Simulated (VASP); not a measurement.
# Zn (Fd-3m) in VASP: notebook, part 2 of 2

VASP 6.6.1. The steps go on from the part before.

## Step 3: Electric field gradients, PBE (23.38 Å³/atom)

This run uses another cell than the first one, of 23.38 Å³/atom.

INCAR

```
SYSTEM = Zn
PREC = Accurate
ENCUT = 400
EDIFF = 1E-8
ISMEAR = -1
SIGMA = 0.05
LREAL = .False.
LASPH = .True.
NELM = 120
ALGO = Normal
ISIF = 2
LWAVE = .False.
LCHARG = .False.
GGA = PE
LEFG = .True.
NBANDS = 19
GGA_COMPAT = .False.
```

KPOINTS

```
Automatic mesh
0
Gamma
  11 11 11
  0 0 0
```

POSCAR

```
Zn
1.0
    0.0000000000      2.8595864212      2.8595864212
    2.8595864212      0.0000000000      2.8595864212
    2.8595864212      2.8595864212      0.0000000000
Zn
2
Direct
    0.0000000000      0.0000000000      0.0000000000
    0.2500000000      0.2500000000      0.2500000000
```

Potentials or basis: VASP PAW PBE potentials, release 64 (Zn).

Launch:

```
> cat potpaw_PBE.64/Zn/POTCAR > POTCAR
> mpirun -np 1 vasp_std > vasp.out
```

OUTCAR:

```text
SYSTEM = Zn
   PREC = Accurate
   ENCUT = 400
   EDIFF = 1E-8
   ISMEAR = -1
   LREAL = .False.
   LASPH = .True.
   NELM = 120
   ISIF = 2
   GGA = PE

 ion  position               nearest neighbor table
   1  0.000  0.000  0.000-   2 2.48   2 2.48   2 2.48   2 2.48
   2  0.250  0.250  0.250-   1 2.48   1 2.48   1 2.48   1 2.48

  LATTYP: Found a face centered cubic cell.
 ALAT       =     5.7191728424

  Lattice vectors:

 A1 = (   0.0000000000,   2.8595864212,   2.8595864212)
 A2 = (   2.8595864212,   0.0000000000,   2.8595864212)
 A3 = (   2.8595864212,   2.8595864212,   0.0000000000)

Analysis of symmetry for initial positions (statically):
=====================================================================
 Subroutine PRICEL returns:
 Original cell was already a primitive cell.

 Routine SETGRP: Setting up the symmetry group for a
 face centered cubic supercell.

 Subroutine GETGRP returns: Found 48 space group operations
 (whereof 24 operations were pure point group operations)
 out of a pool of 48 trial point group operations.

The static configuration has the point symmetry T_d .
 The point group associated with its full space group is O_h .

Analysis of symmetry for dynamics (positions and initial velocities):
=====================================================================
 Subroutine PRICEL returns:
 Original cell was already a primitive cell.

 Routine SETGRP: Setting up the symmetry group for a
 face centered cubic supercell.

 Subroutine GETGRP returns: Found 48 space group operations
 (whereof 24 operations were pure point group operations)
 out of a pool of 48 trial point group operations.

The dynamic configuration has the point symmetry T_d .
 The point group associated with its full space group is O_h .

 Subroutine INISYM returns: Found 48 space group operations
 (whereof 24 operations are pure point group operations),
 and found     1 'primitive' translations

----------------------------------------------------------------------------------------

                                     Primitive cell

  volume of cell :      46.7670

  direct lattice vectors                    reciprocal lattice vectors
     0.000000000  2.859586421  2.859586421    -0.174850460  0.174850460  0.174850460
     2.859586421  0.000000000  2.859586421     0.174850460 -0.174850460  0.174850460
     2.859586421  2.859586421  0.000000000     0.174850460  0.174850460 -0.174850460

  length of vectors
     4.044065900  4.044065900  4.044065900     0.302849880  0.302849880  0.302849880

  position of ions in fractional coordinates (direct lattice)
     0.000000000  0.000000000  0.000000000
     0.250000000  0.250000000  0.250000000

  ion indices of the primitive-cell ions
   primitive index   ion index
                 1           1
                 2           2

----------------------------------------------------------------------------------------

 KPOINTS: Automatic mesh

Automatic generation of k-mesh.
 Grid dimensions read from file:
[... 71 lines left out ...]
   ISIF   =      2    stress and relaxation
   ISYM   =      2    0-nonsym 1-usesym 2-fastsym
   POTIM  = 0.5000    time-step for ionic-motion
   TEBEG  =    0.0;   TEEND  =   0.0 temperature during run
   PSTRESS=    0.0 pullay stress
   NELECT =      24.0000    total number of electrons
   NUPDOWN=      -1.0000    fix difference up-down
   EMIN   =  10.00;   EMAX   =-10.00  energy-range for DOS
   EFERMI =   0.00;   METHOD = LEGACY
   ISMEAR =    -1;   SIGMA  =   0.05  broadening in eV -4-tet -1-fermi 0-gaus
   EFERMI_NEDOS =   21; number of points for ismear=-14 and -15
   IALGO  =     38    algorithm
   IMIX   =      4    mixing-type and parameters
     AMIX     =   0.40;   BMIX     =  1.00
     AMIX_MAG =   1.60;   BMIX_MAG =  1.00
  volume/ion in A,a.u.               =      23.38       157.80
  Fermi-wavevector in a.u.,A,eV,Ry     =   1.310686  2.476838 23.373421  1.717898
  Thomas-Fermi vector in A             =   2.441199
   LORBIT       =      0    0 simple, 1 ext, 2 COOP (PROOUT), +10 PAW based schemes
   GGA     = PE    functional components
   LHFCALC =     F    Hartree Fock is set to
   AEXX    =    0.0000 exact exchange contribution
   IVDW    =     0    specifies the selected vdW correction
   LEPSILON=     F    determine dielectric tensor
   LRPA    =     F    only Hartree local field effects (RPA)
 non-spin polarized calculation
  energy-cutoff  :      400.00
  volume of cell :       46.77
 maximum number of plane-waves:       881
   NGX = 13   NGY = 13   NGZ = 13

 number of electron      24.0000025 magnetization

 Free energy of the ion-electron system (eV)
  ---------------------------------------------------
  ext. energy  EPLUGINS =         0.00000000
  ---------------------------------------------------
  free energy    TOTEN  =        -1.26925145 eV

  energy without entropy =       -1.26294788  energy(sigma->0) =       -1.26609966

 E-fermi :   0.4937     XC(G=0):  -9.1899

 val. band max:        0.4672037463   @ k =   0.3636   0.2727   0.0000
 cond. band min:       0.5546639016   @ k =  -0.4545   0.2727   0.0000
 fundamental gap:      0.0874601553
 Fermi energy:         0.4937384913

 k-point     1 :       0.0000    0.0000    0.0000
  band No.  band energies     occupation
      1      -7.2961      2.00000
      2      -7.1324      2.00000
      3      -7.1324      2.00000
      4      -7.1324      2.00000
      5      -7.0906      2.00000
      6      -7.0906      2.00000
[... 505 lines left out ...]
      6      -6.8245      2.00000
[... 11 lines left out ...]
     18       9.5037      0.00000
     19      10.7391      0.00000

 [... further k-points ...]

------------------------ aborting loop because EDIFF is reached ----------------------------------------

  FORCE on cell =-STRESS in cart. coord.  units (eV):
  Direction    XX          YY          ZZ          XY          YZ          ZX
  --------------------------------------------------------------------------------------
  -------------------------------------------------------------------------------------
  Total        0.3983850      0.3983850      0.3983850      0.0000000      0.0000000      0.0000000
  in kB       13.6481529     13.6481529     13.6481529      0.0000000      0.0000000      0.0000000
  external PRESSURE =      13.6481529 kB  Pullay stress =       0.0000000 kB

 VOLUME and BASIS-vectors are now :
 -----------------------------------------------------------------------------
  energy-cutoff  :      400.00
  volume of cell :       46.77
      direct lattice vectors                 reciprocal lattice vectors
     0.000000000  2.859586421  2.859586421    -0.174850460  0.174850460  0.174850460
     2.859586421  0.000000000  2.859586421     0.174850460 -0.174850460  0.174850460
     2.859586421  2.859586421  0.000000000     0.174850460  0.174850460 -0.174850460

 POSITION                                       TOTAL-FORCE (eV/Angst)
 -----------------------------------------------------------------------------------
      0.00000      0.00000      0.00000        -0.000000     -0.000000     -0.000000
      1.42979      1.42979      1.42979         0.000000      0.000000      0.000000
 -----------------------------------------------------------------------------------
    total drift:                                0.000000      0.000000      0.000000

  FREE ENERGIE OF THE ION-ELECTRON SYSTEM (eV)
  ---------------------------------------------------
  free  energy   TOTEN  =        -1.2692514477 eV

  energy  without entropy=       -1.2629478805  energy(sigma->0) =       -1.26609966

 Electric field gradients (V/A^2)
---------------------------------------------------------------------
 ion       V_xx      V_yy      V_zz      V_xy      V_xz      V_yz
---------------------------------------------------------------------
   1       0.000     0.000     0.000    -0.001    -0.001    -0.001
   2       0.000     0.000     0.000    -0.001    -0.001    -0.001
---------------------------------------------------------------------

 Electric field gradients after diagonalization (V/A^2)
 (convention: |V_zz| > |V_xx| > |V_yy|)
----------------------------------------------------------------------
 ion       V_xx      V_yy      V_zz     asymmetry (V_yy - V_xx)/ V_zz
----------------------------------------------------------------------
   1       0.001     0.001    -0.003       0.000
   2       0.001     0.001    -0.003       0.000
----------------------------------------------------------------------

           NMR quadrupolar parameters

 Cq : quadrupolar parameter    Cq=e*Q*V_zz/h
 eta: asymmetry parameters     (V_yy - V_xx)/ V_zz
 Q  : nuclear electric quadrupole moment in mb (millibarn)
----------------------------------------------------------------------
 ion       Cq(MHz)       eta       Q (mb)
----------------------------------------------------------------------
   1      -0.000       0.000       1.000
   2      -0.000       0.000       1.000
----------------------------------------------------------------------
```

OSZICAR:

```text
N       E                     dE             d eps       ncg     rms          rms(c)
DAV:   1     0.108701131237E+03    0.10870E+03   -0.10641E+04  2128   0.148E+03
DAV:   2     0.412223380451E+01   -0.10458E+03   -0.10169E+03  2149   0.262E+02
DAV:   3    -0.134695355015E+01   -0.54692E+01   -0.54540E+01  2366   0.685E+01
DAV:   4    -0.138830441023E+01   -0.41351E-01   -0.41344E-01  2301   0.674E+00
DAV:   5    -0.138837397537E+01   -0.69565E-04   -0.69565E-04  2347   0.232E-01    0.250E+00
DAV:   6    -0.127542761006E+01    0.11295E+00   -0.50960E-01  2545   0.130E+01    0.186E+00
DAV:   7    -0.127110205439E+01    0.43256E-02   -0.19025E-02  2311   0.198E+00    0.928E-01
DAV:   8    -0.126920065954E+01    0.19014E-02   -0.28347E-03  2321   0.440E-01    0.455E-02
DAV:   9    -0.126925010150E+01   -0.49442E-04   -0.17403E-04  2454   0.115E-01    0.406E-02
DAV:  10    -0.126925232129E+01   -0.22198E-05   -0.25158E-05  2318   0.425E-02    0.502E-03
DAV:  11    -0.126925195976E+01    0.36152E-06   -0.24002E-07  2409   0.562E-03    0.403E-03
DAV:  12    -0.126925144004E+01    0.51972E-06   -0.23005E-07  2302   0.250E-03    0.680E-04
DAV:  13    -0.126925144769E+01   -0.76448E-08   -0.56572E-09  1854   0.542E-04
   1 F= -.12692514E+01 E0= -.12660997E+01  d E =-.630357E-02
```

Wall time 37 s (1 thread of Intel Xeon 8481C, shared host); peak memory 0.17 GiB.

What came out:

| Item | Value |
| --- | --- |
| Free energy | -1.2693 eV |
| Pressure | 1.4 GPa |
| Band gap on the k mesh | zero (bands 12 and 13 overlap by 6.16 eV) |
| Largest electric field gradient by atom | under 0.05 V/Å² on every atom |

Levels at points of the mesh, in eV from the Fermi level:
| k point | band 9 | band 10 | band 11 | band 12 | band 13 | band 14 | band 15 | band 16 |
| --- | --- | --- | --- | --- | --- | --- | --- | --- |
| (0.00, 0.00, 0.00) | -6.98 | -6.76 | -6.76 | 5.43 | 5.43 | 5.43 | 6.89 | 6.89 |

The gap in the log of VASP goes by the Fermi energy; the results here count the filled bands.